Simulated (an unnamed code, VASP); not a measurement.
**One calculation of CoSn3, two programs**

```
Sn Co
1.0
     4.18204    0.00000    0.00000
     0.00000    4.18204    0.00000
     0.00000    0.00000    4.18204
Sn Co
3 1
Direct
  0.00000 0.50000 0.50000
  0.50000 0.00000 0.50000
  0.50000 0.50000 0.00000
  0.00000 0.00000 0.00000
```

Alike in both runs: task single point; functional PBEsol; k mesh 10 × 10 × 10; occupations gaussian, width 0.1 eV; no spin polarisation.

|  | VASP | unnamed code |
| --- | --- | --- |
| version | VASP 6.6.1 | unnamed code |
| potentials or method | VASP PAW PBE potentials, release 64 (Sn_d, Co) | scalar-relativistic, plane waves, PAW |
| plane-wave cutoff (eV) | 520 | 420 |
| valence electrons in the cell | 51 | 59 |

|  | VASP | unnamed code | unnamed code less VASP |
| --- | --- | --- | --- |
| gap on the k mesh at the Fermi level (eV) | none | none | - |
| pressure (GPa) | 14.3 | 14.3 | -0.06 |

VASP's potentials were made for PBE, not for PBEsol. A gap of «none» marks a metal or a gap that the smearing closes. VASP's potentials hold 51 valence electrons a cell and the unnamed code's 59, so a difference there can come from the potentials and not from the codes.

Cost of the runs:

|  | VASP | unnamed code |
| --- | --- | --- |
| wall time | not given | 8.1 s |
| run on | 1 core | 1 thread |
| processor | AMD EPYC 9R45 (Zen 5) | Intel Xeon Platinum 8375C (Ice Lake) |
| launch command | `mpirun -np 1 vasp_std > vasp.out` | `dft run input.yaml --threads 1 --pin off --max-ram 2560MiB --backend cpu --events-out ev --progress --plain --runs-dir out` |

Each time is that of a single run on a host shared with other jobs, which can slow it. A run may also have computed things that aren't shown. The unnamed code was a development build. These times show the scale of the cost.
